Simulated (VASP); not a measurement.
Set up this calculation in VASP 6.6.1, as the native input.

- Task: single point
- Functional: r2SCAN
- Potentials or basis: VASP PAW PBE potentials, release 64 (Pd)
- Cutoff: 520 eV
- k mesh: 12 × 12 × 4
- Occupations: gaussian, width 0.1 eV
- Spin: no spin polarisation
- Dipole correction: no
- Further INCAR settings: ALGO = Normal; EDIFF = 1e-07; NBANDS = 28

The system is Pd.

```
Pd
1.0
     2.75798    0.00000    0.00000
    -1.37899    2.38848    0.00000
     0.00000    0.00000    9.06618
Pd
4
Direct
  0.00000 0.00000 0.00000
  0.33333 0.66667 0.25000
  0.00000 0.00000 0.50000
  0.66667 0.33333 0.75000
```

This isn't the form of Pd at room conditions, which is fcc.

These files were run (other wordings do the same):

POSCAR

```
Pd
1.0
    2.7579763789      0.0000000000      0.0000000000
   -1.3789881895      2.3884776072      0.0000000000
    0.0000000000      0.0000000000      9.0661808234
Pd
4
Direct
    0.0000000000      0.0000000000      0.0000000000
    0.3333333333      0.6666666667      0.2500000000
    0.0000000000      0.0000000000      0.5000000000
    0.6666666667      0.3333333333      0.7500000000
```

INCAR.step1

```
SYSTEM = Pd
PREC = Accurate
ENCUT = 520
ISMEAR = 0
SIGMA = 0.1
LREAL = .False.
LASPH = .True.
NELM = 80
NBANDS = 28
GGA = PE
ALGO = Normal
EDIFF = 1E-4
LWAVE = .True.
LCHARG = .False.
```

INCAR.step2

```
SYSTEM = Pd
PREC = Accurate
ENCUT = 520
EDIFF = 1E-7
ISMEAR = 0
SIGMA = 0.1
LREAL = .False.
LASPH = .True.
NELM = 80
ALGO = Normal
ISIF = 2
LWAVE = .False.
LCHARG = .True.
METAGGA = R2SCAN
LMIXTAU = .True.
LELF = .True.
LVHAR = .True.
NBANDS = 28
ISTART = 1
```

KPOINTS

```
Automatic mesh
0
Gamma
  12 12 4
  0 0 0
```

Potentials or basis: VASP PAW PBE potentials, release 64 (Pd).

Command:

```bash
$ cat potpaw_PBE.64/Pd/POTCAR > POTCAR
$ cp INCAR.step1 INCAR
$ mpirun -np 1 vasp_std > vasp.out
$ cp INCAR.step2 INCAR
$ mpirun -np 1 vasp_std > vasp.out
```

It gave:

```json
{
  "Pressure": "0.8 GPa",
  "Band gap on the k mesh": "zero (bands 20 and 21 overlap by 0.95 eV)"
}
```

Caveat: the PAW data sets were made with another functional, which shifts forces and pressure a little.

Wall time 6.4 min on 1 thread of Intel(R) Xeon(R) 6975P-C (Granite Rapids) (shared host), peak memory 0.23 GiB.
